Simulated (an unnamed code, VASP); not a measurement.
**Two plane-wave programs on CdS**

The input INCAR:

```
PREC = Accurate
ENCUT = 400
EDIFF = 1E-6
ISMEAR = 0
SIGMA = 0.05
LREAL = F
LASPH = T
NELM = 120
ALGO = Normal
ISIF = 2
LWAVE = F
LCHARG = F
LDIPOL = T
IDIPOL = 3
DIPOL = 0.5 0.5 0.458
GGA = PE
NBANDS = 86
GGA_COMPAT = F
NELMDL = -8
```

KPOINTS

```
Automatic mesh
0
Gamma
  2 3 1
```

The input POSCAR:

```
CdS
1.0
    8.3809955899      0.0000000000      0.0000000000
    0.0000000000      5.9262588147      0.0000000000
    0.0000000000      0.0000000000     24.2857466924
Cd S
8 8
Direct
    0.2500000000      0.5000000000      0.3294113252
    0.7500000000      0.5000000000      0.3294113252
    0.5000000000      0.0000000000      0.4156861646
    0.0000000000      0.0000000000      0.4156861646
    0.7500344976      0.5010935144      0.5052128770
    0.2490408214      0.5020254829      0.5054057344
   -0.0006103180     -0.0602716814      0.5719222585
    0.4989850143     -0.0647149822      0.5702019216
    0.5000000000      0.2500000000      0.3294113252
    0.0000000000      0.2500000000      0.3294113252
    0.7500000000      0.7500000000      0.4156861646
    0.2500000000      0.7500000000      0.4156861646
   -0.0003381292      0.2522357413      0.5023344731
    0.4994303970      0.2530446290      0.5021771659
    0.2494246066      0.7329454573      0.5936239824
    0.7488996997      0.7328572628      0.5933701323
```

Input for the unnamed code:

```yaml
crystal:
  lattice:
    - [8.3809955899, 0.0, 0.0]
    - [0.0, 5.9262588147, 0.0]
    - [0.0, 0.0, 24.2857466924]
  atoms:
    - { symbol: Cd, position: [0.25, 0.5, 0.3294113252] }
    - { symbol: Cd, position: [0.75, 0.5, 0.3294113252] }
    - { symbol: S, position: [0.5, 0.25, 0.3294113252] }
    - { symbol: S, position: [0.0, 0.25, 0.3294113252] }
    - { symbol: Cd, position: [0.5, 0.0, 0.4156861646] }
    - { symbol: Cd, position: [0.0, 0.0, 0.4156861646] }
    - { symbol: S, position: [0.75, 0.75, 0.4156861646] }
    - { symbol: S, position: [0.25, 0.75, 0.4156861646] }
    - { symbol: Cd, position: [0.7500344976, 0.5010935144, 0.505212877] }
    - { symbol: Cd, position: [0.2490408214, 0.5020254829, 0.5054057344] }
    - { symbol: S, position: [-0.0003381292, 0.2522357413, 0.5023344731] }
    - { symbol: S, position: [0.499430397, 0.253044629, 0.5021771659] }
    - { symbol: Cd, position: [-0.000610318, -0.0602716814, 0.5719222585] }
    - { symbol: Cd, position: [0.4989850143, -0.0647149822, 0.5702019216] }
    - { symbol: S, position: [0.2494246066, 0.7329454573, 0.5936239824] }
    - { symbol: S, position: [0.7488996997, 0.7328572628, 0.5933701323] }
basis:
  ecutwfc: 420
kpoints:
  mp_grid: { grid: [2, 3, 1] }
hamiltonian:
  xc: pbe
scf:
  occupations: { method: gaussian, width: 0.05 }
output:
  forces: true
  eigenvalues: true
  write_density: true
  volumetric_format: npy
efield:
  axis: 3
  dipole_correction: true
  ramp_width: 0.04
```

Alike in both runs: task single point; functional PBE; k mesh 2 × 3 × 1; occupations gaussian, width 0.05 eV; no spin polarisation.

|  | VASP | unnamed code |
| --- | --- | --- |
| version | VASP 6.6.1 | unnamed code |
| potentials or method | VASP PAW PBE potentials, release 64 (Cd, S) | scalar-relativistic, plane waves, PAW |
| plane-wave cutoff (eV) | 400 | 420 |
| valence electrons in the cell | 144 | 208 |

|  | VASP | unnamed code | unnamed code less VASP |
| --- | --- | --- | --- |
| gap on the k mesh at the Fermi level (eV) | 1.31 | 1.31 | +0.003 |
| least direct gap on the mesh (eV) | 1.31 | 1.31 | +0.003 |
| rms of the force components (eV/Å) | 0.312 | 0.313 | +0.0010 |

VASP's potentials hold 144 valence electrons a cell and the unnamed code's 208, so a difference there can come from the potentials and not from the codes.

Time and hardware:

- unnamed code: 6.1 s of wall time on 4 threads of an AMD EPYC 9R45 (Zen 5), started by `dft run input.yaml --threads 4 --pin off --max-ram 10240MiB --backend cpu --events-out ev --progress --plain --runs-dir out`.

Each time is that of a single run on a shared host, so it is rough. A time includes anything else that the run computed. The unnamed code was a development build. These times show the scale of the cost.
